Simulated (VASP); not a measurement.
Runs of VASP 6.6.1 on RbCl. The structure is that of space group Fm-3m (No. 225), or close to it. The cells are those of the table. 

```csv
cell,gap on the mesh (eV),pressure (GPa)
"a = 4.399 Å, angles 60.0°, 2 atoms",5.12,2.0
"a = 4.862 Å, angles 60.0°, 2 atoms",4.20,-2.8
"a = 4.746 Å, angles 60.0°, 2 atoms",4.39,(a)
"a = 4.514 Å, angles 60.0°, 2 atoms",(b),(c)
"a = 4.804, b = 4.804, c = 4.862 Å, angles 59.6, 59.6, 60.8°, 2 atoms",4.24,-2.6
```

Alike in all rows: task single point; level LDA; potentials or basis VASP PAW LDA potentials, release 64 (Rb_sv, Cl); no spin polarisation; k mesh 6 × 6 × 6; cutoff (eV) 500; smearing gaussian 0.05 eV.

Q: Fill in the values left out.

A: (a) -2.3; (b) 4.84; (c) 0.0.

A k mesh can miss the band edges, and the runs leave out spin-orbit coupling on Rb.

Time and hardware: 5 timed runs behind this (LDA single point; inputs of 2 atoms) took 8.3 to 21 s of wall time each (median 12 s), on one MPI rank of Intel Xeon Platinum 8259CL (Skylake/Cascade Lake). The hosts were shared, so the times are rough.
